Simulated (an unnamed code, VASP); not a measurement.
Two plane-wave programs on CdSe

INCAR

```
PREC = Accurate
ENCUT = 450
EDIFF = 1E-7
ISMEAR = 0
SIGMA = 0.02
LREAL = F
LASPH = T
NELM = 120
ALGO = Normal
ISIF = 2
LWAVE = F
LCHARG = F
IBRION = 2
NSW = 60
EDIFFG = -0.002
GGA_COMPAT = F
NELMIN = 4
```

File KPOINTS:

```
Automatic mesh
0
Gamma
  10 10 10
```

POSCAR

```
CdSe
1.0
    0.0279856481      3.0020176864      2.9740320383
    3.0020176864      0.0279856481      2.9740320383
    3.0300033346      3.0300033346      0.0000000000
Cd Se
1 1
Direct
    0.0018095923      0.0018095923     -0.0018095923
    0.2481904077      0.2481904077      0.2518095923
```

Input for the unnamed code:

```yaml
crystal:
  lattice:
    - [0.0279856481, 3.0020176864, 2.9740320383]
    - [3.0020176864, 0.0279856481, 2.9740320383]
    - [3.0300033346, 3.0300033346, 0.0]
  atoms:
    - { symbol: Cd, position: [0.0018095923, 0.0018095923, -0.0018095923] }
    - { symbol: Se, position: [0.2481904077, 0.2481904077, 0.2518095923] }
basis:
  ecutwfc: 420
kpoints:
  mp_grid: { grid: [10, 10, 10] }
hamiltonian:
  xc: lda
  pseudopotentials: { kind: paw, paw: { folder: soft_1 } }
scf:
  occupations: { method: gaussian, width: 0.02 }
output:
  forces: true
  stress: true
  eigenvalues: true
relax:
  adjacent_minimum: "off"
  f_tol: 0.002
  max_steps: 40
```

Change from the starting cell: strained cell.

Alike in both runs: task relaxation of the atoms; functional LDA; k mesh 10 × 10 × 10; occupations gaussian, width 0.02 eV; no spin polarisation.

```csv
,VASP,unnamed code
version,VASP 6.6.1,unnamed code
potentials or method,"VASP PAW LDA potentials, release 64 (Cd, Se), cutoff 450 eV","scalar-relativistic, plane waves, PAW"
valence electrons in the cell,18,36
```

The unnamed code gave:

| Quantity | Value |
| --- | --- |
| gap on the k mesh at the Fermi level, each at its own relaxed structure (eV) | 0.39 |

**Question.** Estimate VASP's values.

**Answer.** gap on the k mesh at the Fermi level, each at its own relaxed structure (eV): 0.43.

LDA's correlation is that of Perdew and Zunger in VASP and of Perdew and Wang (1992) in the unnamed code. VASP's potentials hold 18 valence electrons a cell and the unnamed code's 36, so a difference there can come from the potentials and not from the codes. The unnamed code's warnings: stress scf threshold loose.

Time and hardware:

- unnamed code: 35 s of wall time on 3 threads of an Intel Xeon at 2.6 GHz (Ice Lake), started by `dft run input.yaml --threads 3 --pin off --max-ram 6144MiB --backend cpu --events-out ev --progress --plain --runs-dir out`.

Each run was timed once on a host shared with other jobs, which can slow it. The unnamed code's time covers its whole relaxation, of 3 steps. The unnamed code was a development build.
